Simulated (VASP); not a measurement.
# Rb (Fm-3m) in VASP: further runs, part 2 of 2

VASP 6.6.1. Earlier steps stand in the parts before.

### 5 Single point, LDA

This run uses another cell than the first one, of 100.31 Å³/atom.

INCAR

```
ALGO = Normal
EDIFF = 1E-6
ENCUT = 500
GGA_COMPAT = False
ISIF = 2
ISMEAR = -1
LASPH = True
LCHARG = True
LELF = True
LREAL = False
LVHAR = True
LWAVE = False
NBANDS = 10
NELM = 120
PREC = Accurate
SIGMA = 0.1
```

KPOINTS

```
k-points
0
Gamma
  7 7 7
```

POSCAR

```
Rb
1.0
    0.0000000000      3.6877837166      3.6877837166
    3.6877837166      0.0000000000      3.6877837166
    3.6877837166      3.6877837166      0.0000000000
Rb
1
Direct
    0.0000000000      0.0000000000      0.0000000000
```

Potentials or basis: VASP PAW LDA potentials, release 64 (Rb_sv).

Started as:

```sh
$ cat potpaw_LDA.64/Rb_sv/POTCAR > POTCAR
$ mpirun -np 1 vasp_std > vasp.out
```

OUTCAR:

```text
EDIFF = 1E-6
   ENCUT = 500
   ISIF = 2
   ISMEAR = -1
   LASPH = True
   LREAL = False
   NELM = 120
   PREC = Accurate

 ion  position               nearest neighbor table
   1  0.000  0.000  0.000-

  LATTYP: Found a face centered cubic cell.
 ALAT       =     7.3755674332

  Lattice vectors:

 A1 = (   0.0000000000,   3.6877837166,   3.6877837166)
 A2 = (   3.6877837166,   0.0000000000,   3.6877837166)
 A3 = (   3.6877837166,   3.6877837166,   0.0000000000)

Analysis of symmetry for initial positions (statically):
=====================================================================
 Subroutine PRICEL returns:
 Original cell was already a primitive cell.

 Routine SETGRP: Setting up the symmetry group for a
 face centered cubic supercell.

 Subroutine GETGRP returns: Found 48 space group operations
 (whereof 48 operations were pure point group operations)
 out of a pool of 48 trial point group operations.

The static configuration has the point symmetry O_h .

Analysis of symmetry for dynamics (positions and initial velocities):
=====================================================================
 Subroutine PRICEL returns:
 Original cell was already a primitive cell.

 Routine SETGRP: Setting up the symmetry group for a
 face centered cubic supercell.

 Subroutine GETGRP returns: Found 48 space group operations
 (whereof 48 operations were pure point group operations)
 out of a pool of 48 trial point group operations.

The dynamic configuration has the point symmetry O_h .

 Subroutine INISYM returns: Found 48 space group operations
 (whereof 48 operations are pure point group operations),
 and found     1 'primitive' translations

----------------------------------------------------------------------------------------

                                     Primitive cell

  volume of cell :     100.3059

  direct lattice vectors                    reciprocal lattice vectors
     0.000000000  3.687783717  3.687783717    -0.135582789  0.135582789  0.135582789
     3.687783717  0.000000000  3.687783717     0.135582789 -0.135582789  0.135582789
     3.687783717  3.687783717  0.000000000     0.135582789  0.135582789 -0.135582789

  length of vectors
     5.215313747  5.215313747  5.215313747     0.234836278  0.234836278  0.234836278

  position of ions in fractional coordinates (direct lattice)
     0.000000000  0.000000000  0.000000000

  ion indices of the primitive-cell ions
   primitive index   ion index
                 1           1

----------------------------------------------------------------------------------------

 KPOINTS: k-points

Automatic generation of k-mesh.
 Grid dimensions read from file:
 generate k-points for:    7    7    7

 Generating k-lattice:

  Cartesian coordinates                     Fractional coordinates (reciprocal lattice)
    -0.019368970  0.019368970  0.019368970     0.142857143  0.000000000  0.000000000
     0.019368970 -0.019368970  0.019368970     0.000000000  0.142857143  0.000000000
     0.019368970  0.019368970 -0.019368970     0.000000000  0.000000000  0.142857143

  Length of vectors
     0.033548040  0.033548040  0.033548040

  Shift w.r.t. Gamma in fractional coordinates (k-lattice)
     0.000000000  0.000000000  0.000000000

 Subroutine IBZKPT returns following result:
 ===========================================

 Found     20 irreducible k-points:

 Following reciprocal coordinates:
            Coordinates               Weight
  0.000000  0.000000  0.000000      1.000000
  0.142857  0.000000  0.000000      8.000000
  0.285714  0.000000  0.000000      8.000000
  0.428571  0.000000  0.000000      8.000000
  0.142857  0.142857  0.000000      6.000000
  0.285714  0.142857  0.000000     24.000000
[... 12 lines left out ...]
 -0.428571  0.428571  0.142857     24.000000
 -0.285714  0.428571  0.142857     24.000000
   k-points           NKPTS =     20   k-points in BZ     NKDIM =     20   number of bands    NBANDS=     10
   number of dos      NEDOS =    301   number of ions     NIONS =      1
   total plane-waves  NPLWV =  64000
   dimension x,y,z NGX =    40 NGY =   40 NGZ =   40
   dimension x,y,z NGXF=    80 NGYF=   80 NGZF=   80
   ions per type =               1
   NGX,Y,Z   is equivalent  to a cutoff of  12.75, 12.75, 12.75 a.u.
   NGXF,Y,Z  is equivalent  to a cutoff of  25.50, 25.50, 25.50 a.u.
 SYSTEM =  unknown system
   PREC   = accura    normal or accurate (medium, high low for compatibility)
   ISTART =      0    job   : 0-new  1-cont  2-samecut
   ICHARG =      2    charge: 1-file 2-atom 10-const
   ISPIN  =      1    spin polarized calculation?
   LNONCOLLINEAR =      F non collinear calculations
   LSORBIT =      F    spin-orbit coupling
   LASPH  =      T    aspherical Exc in radial PAW
   ENCUT  =  500.0 eV  36.75 Ry    6.06 a.u.   9.51  9.51  9.51*2*pi/ulx,y,z
   NELM   =    120;   NELMIN=  2; NELMDL= -5     # of ELM steps
   EDIFF  = 0.1E-05   stopping-criterion for ELM
   LREAL  =      F    real-space projection
   EDIFFG = 0.1E-04   stopping-criterion for IOM
   NSW    =      0    number of steps for IOM
   IBRION =     -1    ionic relax: 0-MD 1-quasi-New 2-CG
   NFREE  =      0    steps in history (QN), initial steepest desc. (CG)
   ISIF   =      2    stress and relaxation
   ISYM   =      2    0-nonsym 1-usesym 2-fastsym
   POTIM  = 0.5000    time-step for ionic-motion
   TEBEG  =    0.0;   TEEND  =   0.0 temperature during run
   PSTRESS=    0.0 pullay stress
   NELECT =       9.0000    total number of electrons
   NUPDOWN=      -1.0000    fix difference up-down
   EMIN   =  10.00;   EMAX   =-10.00  energy-range for DOS
   EFERMI =   0.00;   METHOD = LEGACY
   ISMEAR =    -1;   SIGMA  =   0.10  broadening in eV -4-tet -1-fermi 0-gaus
   EFERMI_NEDOS =   21; number of points for ismear=-14 and -15
   IALGO  =     38    algorithm
   IMIX   =      4    mixing-type and parameters
     AMIX     =   0.40;   BMIX     =  1.00
     AMIX_MAG =   1.60;   BMIX_MAG =  1.00
  volume/ion in A,a.u.               =     100.31       676.90
  Fermi-wavevector in a.u.,A,eV,Ry     =   0.732904  1.384987  7.308339  0.537148
  Thomas-Fermi vector in A             =   1.825481
   LORBIT       =      0    0 simple, 1 ext, 2 COOP (PROOUT), +10 PAW based schemes
   GGA     = CA    functional components
   LHFCALC =     F    Hartree Fock is set to
   AEXX    =    0.0000 exact exchange contribution
   IVDW    =     0    specifies the selected vdW correction
   LEPSILON=     F    determine dielectric tensor
   LRPA    =     F    only Hartree local field effects (RPA)
 non-spin polarized calculation
  energy-cutoff  :      500.00
  volume of cell :      100.31
 maximum number of plane-waves:      2637
 NGX is ok and might be reduce to    40

 number of electron       9.0000000 magnetization

 Free energy of the ion-electron system (eV)
  ---------------------------------------------------
  ext. energy  EPLUGINS =         0.00000000
  ---------------------------------------------------
  free energy    TOTEN  =        -1.03167181 eV

  energy without entropy =       -1.00572971  energy(sigma->0) =       -1.01870076

 E-fermi :  -0.3874     XC(G=0):  -5.4336

 val. band max:       -0.5479414303   @ k =   0.4286   0.2857   0.0000
 cond. band min:      -0.2632034313   @ k =  -0.2857   0.2857   0.0000
 fundamental gap:      0.2847379990
 Fermi energy:        -0.3873723189

 k-point     1 :       0.0000    0.0000    0.0000
  band No.  band energies     occupation
      1     -29.2565      2.00000
      2     -13.3654      2.00000
      3     -13.3654      2.00000
      4     -13.3654      2.00000
      5      -2.2579      2.00000
      6       3.0215      0.00000
      7       3.0215      0.00000
      8       3.0215      0.00000
      9       4.2310      0.00000
     10       4.2310      0.00000

 k-point     2 :       0.1429    0.0000    0.0000
  band No.  band energies     occupation
      1     -29.2561      2.00000
      2     -13.3784      2.00000
      3     -13.3672      2.00000
      4     -13.3672      2.00000
      5      -2.0493      2.00000
      6       2.5164      0.00000
      7       3.0952      0.00000
      8       3.0952      0.00000
      9       4.0558      0.00000
     10       4.0558      0.00000
[... 222 lines left out ...]
 k-point    20 :      -0.2857    0.4286    0.1429
  band No.  band energies     occupation
      1     -29.2534      2.00000
      2     -13.4131      2.00000
      3     -13.4090      2.00000
      4     -13.3879      2.00000
      5       0.6735      0.00005
      6       0.9695      0.00000
      7       1.0744      0.00000
      8       2.2496      0.00000
      9       4.0930      0.00000
     10       4.7572      0.00000

------------------------ aborting loop because EDIFF is reached ----------------------------------------

  FORCE on cell =-STRESS in cart. coord.  units (eV):
  Direction    XX          YY          ZZ          XY          YZ          ZX
  --------------------------------------------------------------------------------------
  -------------------------------------------------------------------------------------
  Total       -0.3515926     -0.3515926     -0.3515926      0.0000000      0.0000000      0.0000000
  in kB       -5.6159590     -5.6159590     -5.6159590      0.0000000      0.0000000      0.0000000
  external PRESSURE =      -5.6159590 kB  Pullay stress =       0.0000000 kB

 VOLUME and BASIS-vectors are now :
 -----------------------------------------------------------------------------
  energy-cutoff  :      500.00
  volume of cell :      100.31
      direct lattice vectors                 reciprocal lattice vectors
     0.000000000  3.687783717  3.687783717    -0.135582789  0.135582789  0.135582789
     3.687783717  0.000000000  3.687783717     0.135582789 -0.135582789  0.135582789
     3.687783717  3.687783717  0.000000000     0.135582789  0.135582789 -0.135582789

 POSITION                                       TOTAL-FORCE (eV/Angst)
 -----------------------------------------------------------------------------------
      0.00000      0.00000      0.00000         0.000000      0.000000      0.000000
 -----------------------------------------------------------------------------------
    total drift:                               -0.000000     -0.000000     -0.000000

  FREE ENERGIE OF THE ION-ELECTRON SYSTEM (eV)
  ---------------------------------------------------
  free  energy   TOTEN  =        -1.0316718148 eV

  energy  without entropy=       -1.0057297057  energy(sigma->0) =       -1.01870076
```

OSZICAR:

```text
N       E                     dE             d eps       ncg     rms          rms(c)
DAV:   1     0.430831418102E+02    0.43083E+02   -0.31274E+03   400   0.629E+02
DAV:   2     0.148861961721E+01   -0.41595E+02   -0.39129E+02   454   0.125E+02
DAV:   3    -0.938838683699E+00   -0.24275E+01   -0.24232E+01   544   0.313E+01
DAV:   4    -0.103027496396E+01   -0.91436E-01   -0.91302E-01   568   0.529E+00
DAV:   5    -0.103167899478E+01   -0.14040E-02   -0.14039E-02   556   0.604E-01    0.103E+00
DAV:   6    -0.103144374830E+01    0.23525E-03   -0.15854E-03   570   0.227E-01    0.607E-01
DAV:   7    -0.103161374241E+01   -0.16999E-03   -0.22883E-03   558   0.264E-01    0.416E-02
DAV:   8    -0.103166634700E+01   -0.52605E-04   -0.98655E-05   470   0.767E-02    0.133E-02
DAV:   9    -0.103167161352E+01   -0.52665E-05   -0.75225E-06   566   0.179E-02    0.547E-03
DAV:  10    -0.103167181484E+01   -0.20132E-06   -0.25238E-06   478   0.840E-03
   1 F= -.10316718E+01 E0= -.10187008E+01  d E =-.259421E-01
```

It took 30 s on 1 thread of Intel Xeon 8259CL, shared host; peak memory 0.19 GiB.

What came out:

| Property | Result |
| --- | --- |
| Free energy | -1.0317 eV |
| Pressure | -0.6 GPa |
| Band gap on the k mesh | zero (an odd number of electrons rules out a gap without spin polarisation) |

### 6 Single point, LDA

This run uses another cell than the first one, of 104.16 Å³/atom.

INCAR

```
  PREC = Accurate
  ENCUT = 500
  EDIFF = 1E-6
  ISMEAR = -1
  SIGMA = 0.1
  LREAL = False
  LASPH = True
  NELM = 120
  ALGO = Normal
  ISIF = 2
  LWAVE = False
  LCHARG = False
  NBANDS = 10
  GGA_COMPAT = False
```

KPOINTS

```
regular mesh
0
Gamma
  7 7 7
```

POSCAR

```
Rb
1.0
    0.0000000000      3.7344694792      3.7344694792
    3.7344694792      0.0000000000      3.7344694792
    3.7344694792      3.7344694792      0.0000000000
Rb
1
Direct
    0.0000000000      0.0000000000      0.0000000000
```

Potentials or basis: VASP PAW LDA potentials, release 64 (Rb_sv).

Started as:

```sh
$ cat potpaw_LDA.64/Rb_sv/POTCAR > POTCAR
$ mpirun -np 1 vasp_std > vasp.out
```

It took 21 s on 1 thread of Intel Xeon 8259CL, shared host; peak memory 0.19 GiB.

It converged, with:

| Item | Value |
| --- | --- |
| Free energy | -1.0177 eV |
| Pressure | -0.6 GPa |
| Band gap on the k mesh | zero (an odd number of electrons rules out a gap without spin polarisation) |

Levels at points of the mesh, in eV from the Fermi level:
| k point | band 1 | band 2 | band 3 | band 4 | band 5 | band 6 | band 7 | band 8 | band 9 | band 10 |
| --- | --- | --- | --- | --- | --- | --- | --- | --- | --- | --- |
| (0.00, 0.00, 0.00) | -28.89 | -13.01 | -13.01 | -13.01 | -1.82 | 3.38 | 3.38 | 3.38 | 4.55 | 4.55 |

### 7 Summary

| cell | gap on the mesh (eV) | pressure (GPa) |
| --- | --- | --- |
| a = 5.006 Å, angles 60.0°, 1 atom | none | -0.4 |
| a = 5.078 Å, angles 60.0°, 1 atom | none | -0.5 |
| a = 5.148 Å, angles 60.0°, 1 atom | none | -0.5 |
| a = 5.215 Å, angles 60.0°, 1 atom | none | -0.6 |
| a = 5.281 Å, angles 60.0°, 1 atom | none | -0.6 |

Alike in all rows: task single point; level LDA; potentials or basis VASP PAW LDA potentials, release 64 (Rb_sv); no spin polarisation; k mesh 7 × 7 × 7; cutoff (eV) 500; smearing fermi-dirac 0.1 eV.

Total energies depend on the potentials used, so only differences within one code and one set of settings carry meaning.

The gap in the log of VASP goes by the Fermi energy; the results here count the filled bands.